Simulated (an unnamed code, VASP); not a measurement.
**Ag: VASP beside the unnamed code**

```xyz
1
Lattice="0.0000 2.0740 2.0740 2.0740 0.0000 2.0740 2.0740 2.0740 0.0000" Properties=species:S:1:pos:R:3 pbc="T T T"
Ag    0.0000    0.0000    0.0000
```

Alike in both runs: functional PBE; k mesh 18 × 18 × 18; occupations gaussian, width 0.1 eV; no spin polarisation.

The unnamed code relaxed the structure, and its values are those at the end. VASP's run is a single point on that final structure, the one shown.

|  | VASP | unnamed code |
| --- | --- | --- |
| version | VASP 6.6.1 | unnamed code |
| potentials or method | VASP PAW PBE potentials, release 64 (Ag) | scalar-relativistic, plane waves, PAW |
| plane-wave cutoff (eV) | 500 | 600 |
| valence electrons in the cell | 11 | 19 |

The unnamed code gave:

- gap on the k mesh at the Fermi level (eV): none
- pressure (GPa): 0.0

Problem. What did VASP give for the same quantities?

Solution. gap on the k mesh at the Fermi level (eV): none; pressure (GPa): -0.1.

A gap of «none» marks a metal or a gap that the smearing closes. The functional is the same, so the differences come from potentials, cutoffs and numerics. VASP's potentials hold 11 valence electrons a cell and the unnamed code's 19, so a difference there can come from the potentials and not from the codes.

Cost of the runs:

|  | VASP | unnamed code |
| --- | --- | --- |
| wall time | not given | 3.3 s |
| run on | 1 core | 4 threads |
| processor | Intel Xeon 8259CL | Intel Xeon Platinum 8559C (Emerald Rapids) |
| launch command | `mpirun -np 1 vasp_std > vasp.out` | `dft run input.yaml --threads 4 --pin off --max-ram 12288MiB --backend cpu --events-out ev --progress --plain --runs-dir out` |

Each run was timed once on a host shared with other jobs, which can slow it. The unnamed code's time covers its whole relaxation, of 5 steps. The unnamed code was a development build. These times show the scale of the cost.
